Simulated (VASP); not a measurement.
A run of VASP 6.6.1 is set up as follows.

POSCAR

```
HCl
1.0
    6.7386640000      0.0000000000      0.0000000000
    0.0000000000      6.7386640000      0.0000000000
    0.0000000000      0.0000000000      6.7386640000
Cl H
6 6
Direct
    0.0196032923      0.8256681146      0.1055698874
    0.8437280743      0.1803176416      0.5424220587
    0.5707956355      0.5321529609      0.1849624792
    0.1651514306      0.4438862065      0.8428822093
    0.2817769220      0.8640139945      0.5805453425
    0.5469333387      1.0526270489     -0.0198407281
    0.0302582233      0.6896619271     -0.0287445701
    0.9668385306      0.0286258522      0.5504206769
    0.4869511227      0.6771371892      0.2604670599
    0.0377374506      0.3188614242      0.7613230160
    0.4080185627      0.9001190740      0.7259599232
    0.4469580320      1.2156712369     -0.0613177924
```

File INCAR.step1:

```
ALGO = Normal
EDIFF = 1E-5
ENCUT = 440
GGA = PE
GGA_COMPAT = F
ISMEAR = -1
LASPH = T
LCHARG = F
LREAL = F
LWAVE = T
NBANDS = 36
NELM = 120
PREC = Accurate
SIGMA = 0.02
```

INCAR.step2

```
ALGO = Normal
EDIFF = 1E-6
ENCUT = 440
GGA_COMPAT = F
ISIF = 2
ISMEAR = -1
ISTART = 1
LASPH = T
LCHARG = T
LELF = T
LMIXTAU = T
LREAL = F
LVHAR = T
LWAVE = F
METAGGA = R2SCAN
NBANDS = 36
NELM = 120
PREC = Accurate
SIGMA = 0.02
```

KPOINTS

```
k-points
0
Gamma
  1 1 1
```

Potentials or basis: VASP PAW PBE potentials, release 64 (Cl, H).

Command:

```console
$ cat potpaw_PBE.64/Cl/POTCAR potpaw_PBE.64/H/POTCAR > POTCAR
$ cp INCAR.step1 INCAR
$ mpirun -np 1 vasp_gam > vasp.out
$ cp INCAR.step2 INCAR
$ mpirun -np 1 vasp_gam > vasp.out
```

Problem. Estimate the largest force.

Solution. 1.520 eV/Å.

Problem. What does it give for the pressure?

Solution. 0.0 GPa.

Stress tensor (GPa, compression positive):
```
-0.42  0.03 -0.61
 0.03  0.28  0.57
-0.61  0.57  0.07
```

Caveat: the k points lie up to 0.93 Å⁻¹ apart, too coarse for converged energies, forces and pressures; the atoms stand as in a frame of molecular dynamics; the PAW data sets were made with another functional, which shifts forces and pressure a little.

Timing: the r2SCAN single point behind this (12 atoms in its input) took 70 s on one MPI rank of Intel Xeon 8481C. The host was shared with other jobs.
